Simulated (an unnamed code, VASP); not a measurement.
# TaAl4: VASP beside the unnamed code

INCAR

```
SYSTEM = TaAl4
PREC = Accurate
ENCUT = 600
EDIFF = 1E-7
ISMEAR = 0
SIGMA = 0.1
LREAL = .False.
LASPH = .True.
NELM = 100
ALGO = Fast
ISIF = 3
LWAVE = .False.
LCHARG = .False.
GGA = PE
IBRION = 2
NSW = 90
EDIFFG = -0.04
```

The input KPOINTS:

```
Automatic mesh
0
Gamma
  4 4 4
  0 0 0
```

File POSCAR:

```
TaAl4
1.0
    5.5723754400      0.0000000000      0.0000000000
    0.0000000000      5.5723754400      0.0000000000
    0.0000000000      0.0000000000      5.0366764200
Ta Al
2 8
Direct
    0.5000000000      0.5000000000      0.0000000000
    0.0000000000      0.0000000000      0.0000000000
    0.6738500600      0.8261499400      0.2517777400
    0.8261499400      0.3261499400      0.2517777400
    0.1738500600      0.3261499400      0.7482222600
    0.8261499400      0.6738500600      0.7482222600
    0.6738500600      0.1738500600      0.7482222600
    0.3261499400      0.8261499400      0.7482222600
    0.3261499400      0.1738500600      0.2517777400
    0.1738500600      0.6738500600      0.2517777400
```

Input for the unnamed code:

```yaml
crystal:
  lattice:
    - [5.57237544, 0.0, 0.0]
    - [0.0, 5.57237544, 0.0]
    - [0.0, 0.0, 5.03667642]
  atoms:
    - { symbol: Ta, position: [0.5, 0.5, 0.0] }
    - { symbol: Ta, position: [0.0, 0.0, 0.0] }
    - { symbol: Al, position: [0.67385006, 0.82614994, 0.25177774] }
    - { symbol: Al, position: [0.82614994, 0.32614994, 0.25177774] }
    - { symbol: Al, position: [0.17385006, 0.32614994, 0.74822226] }
    - { symbol: Al, position: [0.82614994, 0.67385006, 0.74822226] }
    - { symbol: Al, position: [0.67385006, 0.17385006, 0.74822226] }
    - { symbol: Al, position: [0.32614994, 0.82614994, 0.74822226] }
    - { symbol: Al, position: [0.32614994, 0.17385006, 0.25177774] }
    - { symbol: Al, position: [0.17385006, 0.67385006, 0.25177774] }
basis:
  ecutwfc: 420
kpoints:
  mp_grid: { grid: [4, 4, 4] }
hamiltonian:
  xc: pbe
scf:
  occupations: { method: gaussian, width: 0.1 }
  lower_state_search: "off"
output:
  forces: true
  stress: true
  eigenvalues: true
relax:
  adjacent_minimum: "off"
  f_tol: 0.04
  max_steps: 70
  cell: { stress_tol: 0.4 }
```

Change from the starting cell: species swapped into the PtPb4 type (P4/nbm, No. 125).

Alike in both runs: task relaxation of cell and atoms; functional PBE; k mesh 4 × 4 × 4; occupations gaussian, width 0.1 eV; no spin polarisation.

```csv
,VASP,unnamed code
version,VASP 6.6.1,unnamed code
potentials or method,"VASP PAW PBE potentials, release 64 (Ta_pv, Al), cutoff 600 eV","scalar-relativistic, plane waves, PAW"
valence electrons in the cell,46,50
```

The unnamed code gave:

| Item | Value |
| --- | --- |
| gap on the k mesh at the Fermi level, each at its own relaxed structure (eV) | none |
| relaxed volume (Å³/atom) | 18.45 |
| relaxed length of the cell vector where the two differ most in proportion (Å) | 6.386 |

Question: Estimate VASP's values.

Answer: gap on the k mesh at the Fermi level, each at its own relaxed structure (eV): none; relaxed volume (Å³/atom): 18.47; relaxed length of the cell vector where the two differ most in proportion (Å): 6.388.

A gap of «none» marks a metal or a gap that the smearing closes. VASP's potentials hold 46 valence electrons a cell and the unnamed code's 50, so a difference there can come from the potentials and not from the codes.

Neither program's run includes spin-orbit coupling. Noted on VASP's run: the volume moved by over 15 %.

How long it took:

- unnamed code: 79 s of wall time on 1 thread of an Intel Xeon at 2.7 GHz, started by `dft run input.yaml --threads 1 --pin off --max-ram 2560MiB --backend cpu --events-out ev --progress --plain --runs-dir out`.

Each time is that of a single run on a host shared with other jobs, which can slow it. The unnamed code's time covers its whole relaxation, of 10 steps. The unnamed code was a development build. These times show the scale of the cost.
